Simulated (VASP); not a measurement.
# Ta4O (Pm) in VASP: single point with PBE

Aim: the single point of Ta4O with PBE.

Everything below comes from runs of VASP 6.6.1. Logs are shortened: lines on timing, memory, paths and dates and some standing lists are left out, and cuts for length are marked.

## (1) The cell of the first run

Symmetry: Pm, No. 6, monoclinic system. The conventional cell has a = 3.255 Å, b = 3.255 Å, c = 14.794 Å, α = 90.00°, β = 91.26°, γ = 90.00°. Ta (site symmetry m) has 4 O at 2.30 Å and 12 Ta at 2.95 to 3.29 Å within 3.3 Å. Within 3.3 Å of Ta (site symmetry m) lie 4 O at 2.30 Å and 12 Ta at 3.11 to 3.25 Å. Ta (site symmetry m) has 1 O at 2.09 Å and 4 Ta at 2.81 Å within 2.9 Å. Ta (site symmetry m) has 1 O at 2.09 Å and 4 Ta at 2.81 Å within 2.9 Å. Ta (site symmetry m) has 1 O at 2.12 Å and 6 Ta at 2.81 to 2.95 Å within 3.0 Å. Ta (site symmetry m) has 1 O at 2.09 Å and 4 Ta at 2.81 Å within 2.9 Å. Ta (site symmetry m) has 14 Ta at 2.81 to 3.71 Å within 3.8 Å. Ta (site symmetry m) has 14 Ta at 2.81 to 3.70 Å within 3.7 Å.

## (2) Single point, PBE (the part above a cut slid along it)

INCAR

```
ALGO = Normal
EDIFF = 1E-6
ENCUT = 520
GGA = PE
ISIF = 2
ISMEAR = 0
KPAR = 2
LASPH = T
LCHARG = F
LREAL = F
LWAVE = F
NBANDS = 61
NELM = 60
PREC = Accurate
SIGMA = 0.15
```

KPOINTS

```
k-points
0
Gamma
  14 14 4
```

POSCAR

```
Ta4O
1.0
   -3.2547070438      0.0000000000      0.0000000000
    0.0000000000     -3.2547070438      0.0000000000
   -0.3254707044      0.0000000000     14.7907733139
Ta O
8 2
Direct
    0.9929250000      1.0000000000      0.0707500000
    0.9429250000      1.0000000000      0.5707500000
    0.4787793636      0.5000000000      0.2122063644
    0.4287793636      0.5000000000      0.7122063644
    0.4070706364      0.5000000000      0.9292936356
    0.4570706364      0.5000000000      0.4292936356
    0.9179250000      0.0000000000      0.8207500000
    0.9679250000      0.0000000000      0.3207500000
    0.4929250000      0.5000000000      0.0707500000
    0.4429250000      0.5000000000      0.5707500000
```

Potentials or basis: VASP PAW PBE potentials, release 64 (Ta_pv, O).

The run is started by

```bash
$ cat potpaw_PBE.64/Ta_pv/POTCAR potpaw_PBE.64/O/POTCAR > POTCAR
$ mpirun -np 2 vasp_std > vasp.out
```

OUTCAR:

```text
EDIFF = 1E-6
   ENCUT = 520
   GGA = PE
   ISIF = 2
   ISMEAR = 0
   LASPH = T
   LREAL = F
   NELM = 60
   PREC = Accurate

 ion  position               nearest neighbor table
   1  0.993  0.000  0.071-   9 2.30   9 2.30   9 2.30   9 2.30   5 2.95   5 2.95   3 3.11   3 3.11
                             3 3.11   3 3.11   5 3.29   5 3.29
   2  0.943  0.000  0.571-  10 2.30  10 2.30  10 2.30  10 2.30   6 3.11   6 3.11   4 3.11   4 3.11
                             4 3.11   4 3.11   6 3.11   6 3.11
   3  0.479  0.500  0.212-   9 2.09   8 2.81   8 2.81   8 2.81   8 2.81   1 3.11   1 3.11   1 3.11
                             1 3.11   6 3.21
   4  0.429  0.500  0.712-  10 2.09   7 2.81   7 2.81   7 2.81   7 2.81   2 3.11   2 3.11   2 3.11
                             2 3.11   5 3.21
   5  0.407  0.500  0.929-   9 2.12   7 2.81   7 2.81   7 2.81   7 2.81   1 2.95   1 2.95   4 3.21
                             1 3.29   1 3.29
   6  0.457  0.500  0.429-  10 2.09   8 2.81   8 2.81   8 2.81   8 2.81   2 3.11   2 3.11   2 3.11
                             2 3.11   3 3.21
   7  0.918  0.000  0.821-   4 2.81   4 2.81   5 2.81   5 2.81   5 2.81   5 2.81   4 2.81   4 2.81

   8  0.968  0.000  0.321-   6 2.81   6 2.81   3 2.81   3 2.81   3 2.81   3 2.81   6 2.81   6 2.81

   9  0.493  0.500  0.071-   3 2.09   5 2.12   1 2.30   1 2.30   1 2.30   1 2.30
  10  0.443  0.500  0.571-   4 2.09   6 2.09   2 2.30   2 2.30   2 2.30   2 2.30

  LATTYP: Found a simple monoclinic cell.
 ALAT       =     3.2547070438
 B/A-ratio  =     1.0000000000
 C/A-ratio  =     4.5455255020
 COS(beta)  =    -0.0219996566

  Lattice vectors:

 A1 = (  -3.2547070438,   0.0000000000,   0.0000000000)
 A2 = (   0.0000000000,   3.2547070438,   0.0000000000)
 A3 = (   0.3254707044,   0.0000000000, -14.7907733139)

Analysis of symmetry for initial positions (statically):
=====================================================================
 Subroutine PRICEL returns:
 Original cell was already a primitive cell.

 Routine SETGRP: Setting up the symmetry group for a
 simple monoclinic supercell.

 Subroutine GETGRP returns: Found  2 space group operations
 (whereof  2 operations were pure point group operations)
 out of a pool of  4 trial point group operations.

The static configuration has the point symmetry C_1h.

Analysis of symmetry for dynamics (positions and initial velocities):
[... 133 lines left out ...]
   ISIF   =      2    stress and relaxation
   ISYM   =      2    0-nonsym 1-usesym 2-fastsym
   POTIM  = 0.5000    time-step for ionic-motion
   TEBEG  =    0.0;   TEEND  =   0.0 temperature during run
   PSTRESS=    0.0 pullay stress
   NELECT =     100.0000    total number of electrons
   NUPDOWN=      -1.0000    fix difference up-down
   EMIN   =  10.00;   EMAX   =-10.00  energy-range for DOS
   EFERMI =   0.00;   METHOD = LEGACY
   ISMEAR =     0;   SIGMA  =   0.15  broadening in eV -4-tet -1-fermi 0-gaus
   EFERMI_NEDOS =   21; number of points for ismear=-14 and -15
   IALGO  =     38    algorithm
   IMIX   =      4    mixing-type and parameters
     AMIX     =   0.40;   BMIX     =  1.00
     AMIX_MAG =   1.60;   BMIX_MAG =  1.00
  volume/ion in A,a.u.               =      15.67       105.73
  Fermi-wavevector in a.u.,A,eV,Ry     =   1.409516  2.663599 27.031166  1.986735
  Thomas-Fermi vector in A             =   2.531564
   LORBIT       =      0    0 simple, 1 ext, 2 COOP (PROOUT), +10 PAW based schemes
   GGA     = PE    functional components
   LHFCALC =     F    Hartree Fock is set to
   AEXX    =    0.0000 exact exchange contribution
   IVDW    =     0    specifies the selected vdW correction
   LEPSILON=     F    determine dielectric tensor
   LRPA    =     F    only Hartree local field effects (RPA)
 non-spin polarized calculation
 Gauss-broadening in eV      SIGMA  =   0.15
  energy-cutoff  :      520.00
  volume of cell :      156.68
 maximum number of plane-waves:      4262
   NGX = 13   NGY = 13   NGZ = 55

 number of electron     100.0000004 magnetization

 Free energy of the ion-electron system (eV)
  ---------------------------------------------------
  ext. energy  EPLUGINS =         0.00000000
  ---------------------------------------------------
  free energy    TOTEN  =      -110.07958797 eV

  energy without entropy =     -110.02130051  energy(sigma->0) =     -110.05044424

 E-fermi :   6.4475     XC(G=0): -12.6175

 val. band max:        6.4428207489   @ k =   0.5000   0.2143   0.0000
 cond. band min:       6.4486310872   @ k =   0.0714   0.0000   0.0000
 fundamental gap:      0.0058103383
 Fermi energy:         6.4474736053

 k-point     1 :       0.0000    0.0000    0.0000
  band No.  band energies     occupation
      1     -29.1425      2.00000
      2     -29.1422      2.00000
      3     -29.1213      2.00000
      4     -29.1048      2.00000
      5     -28.7740      2.00000
      6     -28.7597      2.00000
[... 1525 lines left out ...]
     60       9.0974      0.00000
     61       9.5600      0.00000

 [... further k-points ...]

------------------------ aborting loop because EDIFF is reached ----------------------------------------

  FORCE on cell =-STRESS in cart. coord.  units (eV):
  Direction    XX          YY          ZZ          XY          YZ          ZX
  --------------------------------------------------------------------------------------
  -------------------------------------------------------------------------------------
  Total        0.4078180      0.4343886      0.7249349      0.0000000      0.0000000      0.7140541
  in kB        4.1702514      4.4419568      7.4130157      0.0000000      0.0000000      7.3017508
  external PRESSURE =       5.3417413 kB  Pullay stress =       0.0000000 kB

 VOLUME and BASIS-vectors are now :
 -----------------------------------------------------------------------------
  energy-cutoff  :      520.00
  volume of cell :      156.68
      direct lattice vectors                 reciprocal lattice vectors
    -3.254707044  0.000000000  0.000000000    -0.307247315  0.000000000 -0.006760972
     0.000000000 -3.254707044  0.000000000     0.000000000 -0.307247315  0.000000000
    -0.325470704  0.000000000 14.790773314     0.000000000  0.000000000  0.067609717

 POSITION                                       TOTAL-FORCE (eV/Angst)
 -----------------------------------------------------------------------------------
     -3.25471      0.00000      1.04645         0.767552      0.000000      0.154889
     -3.25471      0.00000      8.44183         0.008183      0.000000      0.001422
     -1.62735     -1.62735      3.13870        -0.157137      0.000000      0.006479
     -1.62735     -1.62735     10.53408        -0.062620      0.000000     -0.025675
     -1.62735     -1.62735     13.74497        -0.856693      0.000000      0.030003
     -1.62735     -1.62735      6.34958         0.022066      0.000000     -0.040648
     -3.25471      0.00000     12.13953         0.238243      0.000000     -0.011303
     -3.25471      0.00000      4.74414        -0.046918      0.000000      0.029112
     -1.62735     -1.62735      1.04645         0.092297      0.000000     -0.150895
     -1.62735     -1.62735      8.44183        -0.004973      0.000000      0.006616
 -----------------------------------------------------------------------------------
    total drift:                               -0.000047     -0.000000     -0.000335

  FREE ENERGIE OF THE ION-ELECTRON SYSTEM (eV)
  ---------------------------------------------------
  free  energy   TOTEN  =      -110.0795879675 eV

  energy  without entropy=     -110.0213005059  energy(sigma->0) =     -110.05044424
```

Run time: 12 min. Hardware: 2 MPI ranks of Intel Xeon 6975P-C (Granite Rapids), shared host; peak memory 1.4 GiB.

Results:

* Free energy: -110.0796 eV
* Pressure: 0.5 GPa
* Largest force: 0.857 eV/Å
* Band gap on the k mesh: zero (bands 50 and 51 overlap by 1.00 eV)

Forces on the atoms (eV/Å):
```
Ta   0.768  0.000  0.155
Ta   0.008  0.000  0.001
Ta  -0.157  0.000  0.006
Ta  -0.063  0.000 -0.026
Ta  -0.857  0.000  0.030
Ta   0.022  0.000 -0.041
Ta   0.238  0.000 -0.011
Ta  -0.047  0.000  0.029
O    0.092  0.000 -0.151
O   -0.005  0.000  0.007
```

Stress tensor (GPa, compression positive):
```
0.42 0.00 0.73
0.00 0.44 0.00
0.73 0.00 0.74
```

Caveat: the cell differs from its parent crystal (the part above a cut slid along it); spin-orbit coupling is left out, which moves the levels of the heavy elements.
